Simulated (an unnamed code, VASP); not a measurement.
# One calculation of Cd, two programs

```
CELL_PARAMETERS angstrom
0.00000 2.25212 2.25212
2.25212 0.00000 2.25212
2.25212 2.25212 0.00000
ATOMIC_POSITIONS crystal
Cd 0.00000 0.00000 0.00000
```

Alike in both runs: functional PBE; k mesh 22 × 22 × 22; occupations gaussian, width 0.1 eV; no spin polarisation.

The unnamed code relaxed the structure, and its values are those at the end. VASP's run is a single point on that final structure, the one shown.

|  | VASP | unnamed code |
| --- | --- | --- |
| version | VASP 6.6.1 | unnamed code |
| potentials or method | VASP PAW PBE potentials, release 64 (Cd), cutoff 520 eV | scalar-relativistic, plane waves, PAW |
| valence electrons in the cell | 12 | 20 |

|  | VASP | unnamed code | unnamed code less VASP |
| --- | --- | --- | --- |
| gap on the k mesh at the Fermi level (eV) | none | none | - |
| pressure (GPa) | 0.3 | 0.0 | -0.29 |

A gap of «none» marks a metal or a gap that the smearing closes. The functional is the same, so the differences come from potentials, cutoffs and numerics. VASP's potentials hold 12 valence electrons a cell and the unnamed code's 20, so a difference there can come from the potentials and not from the codes.

Run times:

|  | unnamed code | VASP |
| --- | --- | --- |
| wall time | 19 s | not given |
| run on | 1 thread | 1 core |
| processor | Arm Neoverse V1 | Intel Xeon 6975P-C (Granite Rapids) |
| launch command | `dft run input.yaml --threads 1 --pin off --max-ram 2560MiB --backend cpu --events-out ev --progress --plain --runs-dir out` | `mpirun -np 1 vasp_std > vasp.out` |

Each run was timed once on a shared host, so it is rough. The unnamed code's time covers its whole relaxation, of 3 steps. The unnamed code was a development build.
